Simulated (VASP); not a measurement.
## Cs8Sn8SbI23 (a cell with a defect): single point with PBEsol

System: Cs8Sn8SbI23 (a cell with a defect).

```xyz
40
Lattice="12.3145 0.0000 0.0000 0.0000 12.3145 0.0000 0.0000 0.0000 12.3145" Properties=species:S:1:pos:R:3 pbc="T T T"
Cs    0.1719    0.1544    0.2038
Cs   12.2165   12.0379    6.5422
Cs    0.1466    5.8973    0.4080
Cs    0.0608    5.4356    6.3437
Cs    6.0283    0.4716   12.1482
Cs    6.1581    0.3328    5.8138
Cs    5.9866    6.1613   11.8399
Cs    6.1705    6.6031    5.9019
Sn    3.0853    3.0871    3.4232
Sn    3.0637    3.0163    9.0290
Sn    3.0762    9.2819    3.0616
Sn    3.0686    9.1974    9.1801
Sn    9.2295    3.1241    3.1285
Sn    9.2506    3.0435    9.2816
Sn    9.2377    9.2750    3.0416
Sn    9.2464    9.1756    9.2504
I     3.2829    3.3582    0.0157
I     2.7888    8.8068   12.2788
I     3.4286    9.7123    6.1166
I     8.9424    3.4945    0.0411
I     9.5260    2.6113    6.2051
I     9.5338    8.6957   12.2904
I     8.8981    9.6777    6.1289
I    12.2904    2.9116    2.8741
I    12.3046    3.3613    9.6654
I    12.3080    9.7104    3.2372
I     0.0038    8.8342    8.8094
I     6.1838    3.4797    3.3888
I     6.2121    2.7587    9.0489
I     6.1608    8.9216    2.7379
I     6.1511    9.4717    9.5618
I     3.3810    0.0483    2.7018
I     2.7156   12.2800    9.5787
I     2.7927    6.2304    3.5702
I     3.3968    6.1444    8.6748
I     8.8911    0.0489    2.6347
I     9.6009   12.2580    9.7039
I     9.6001    6.2017    3.5526
I     8.8779    6.1235    8.7804
Sb    2.7951    2.3680    6.1995
```

* Program: VASP 6.6.1
* Task: single point
* Functional: PBEsol
* Potentials or basis: VASP PAW PBE potentials, release 64 (Cs_sv, Sn_d, I, Sb)
* Cutoff: 400 eV
* k mesh: 1 × 1 × 1, shifted
* Occupations: fermi-dirac, width 0.05 eV
* Spin: collinear spin
* Dipole correction: no
* Charge: -1
* Further INCAR settings: LREAL = Auto; ALGO = Normal; EDIFF = 1e-06; NBANDS = 205; ISYM = -1; NELECT = 351.0

* Largest force: 0.029 eV/Å
* Net moment: 1.00 μB per cell
* Site moments: Cs +0.00, +0.01 (each value once); Sn +0.02, +0.00, +0.01 (each value once); I +0.04, +0.00, +0.01, -0.00, +0.02 (each value once); Sb +0.27 μB
* Valence electrons inside the program's atomic spheres: Cs 6.57; Sn 12.08, 12.07, 12.04, 12.03 (each value once); I 4.29, 4.30 (each value once); Sb 2.44

Forces in eV/Å, atoms in the order of the input:
```
Cs   0.004 -0.010  0.003
Cs   0.011 -0.006 -0.004
Cs   0.003  0.004  0.003
Cs   0.009  0.006 -0.001
Cs  -0.003 -0.002  0.006
Cs  -0.002 -0.010 -0.005
Cs  -0.006 -0.001  0.004
Cs  -0.008  0.002 -0.003
Sn   0.012  0.017 -0.020
Sn   0.005  0.024 -0.001
Sn   0.003  0.001  0.005
Sn   0.004 -0.007 -0.005
Sn  -0.008  0.008 -0.017
Sn   0.004 -0.009  0.025
Sn  -0.004 -0.002  0.014
Sn  -0.002  0.019 -0.014
I    0.002 -0.001  0.007
I   -0.003  0.003 -0.009
I    0.005  0.001  0.009
I    0.004 -0.001 -0.004
I    0.000  0.007  0.004
I    0.002  0.001  0.003
I   -0.006  0.000 -0.002
I    0.007 -0.001  0.012
I    0.012  0.000 -0.013
I   -0.010  0.005  0.000
I   -0.010 -0.005  0.004
I   -0.004 -0.007  0.001
I   -0.027 -0.001 -0.011
I    0.009  0.001 -0.009
I    0.011  0.003 -0.003
I    0.002 -0.015 -0.012
I    0.005 -0.017  0.007
I   -0.007  0.009 -0.006
I   -0.005  0.008  0.011
I   -0.003 -0.001  0.000
I   -0.004  0.010  0.000
I    0.004 -0.009  0.002
I    0.007 -0.016  0.000
Sb  -0.012 -0.007  0.019
```

Levels at points of the mesh, in eV from the Fermi level:
Spin up:
| k point | band 172 | band 173 | band 174 | band 175 | band 176 | band 177 | band 178 | band 179 | band 180 | band 181 |
| --- | --- | --- | --- | --- | --- | --- | --- | --- | --- | --- |
| (0.25, 0.25, 0.25) | -1.35 | -1.18 | -0.71 | -0.37 | -0.31 | 1.09 | 1.14 | 1.33 | 1.36 | 1.42 |
Spin down:
```
           k point  band 173  band 174  band 175  band 176  band 177  band 178
(0.25, 0.25, 0.25)     -1.18     -0.50     -0.13      0.12      1.10      1.14
```

Run time: 3.5 min on 4 MPI ranks on Intel(R) Xeon(R) 6975P-C (Granite Rapids) (shared host), peak memory 0.55 GiB a rank.

Caveat: the cell carries a net charge on a neutralising background, which shifts energy and pressure; the cell is charged against a uniform background, so pressure and absolute levels hang on convention; the PAW data sets were made with another functional, which shifts forces and pressure a little; spin-orbit coupling is left out, which moves the levels of the heavy elements.
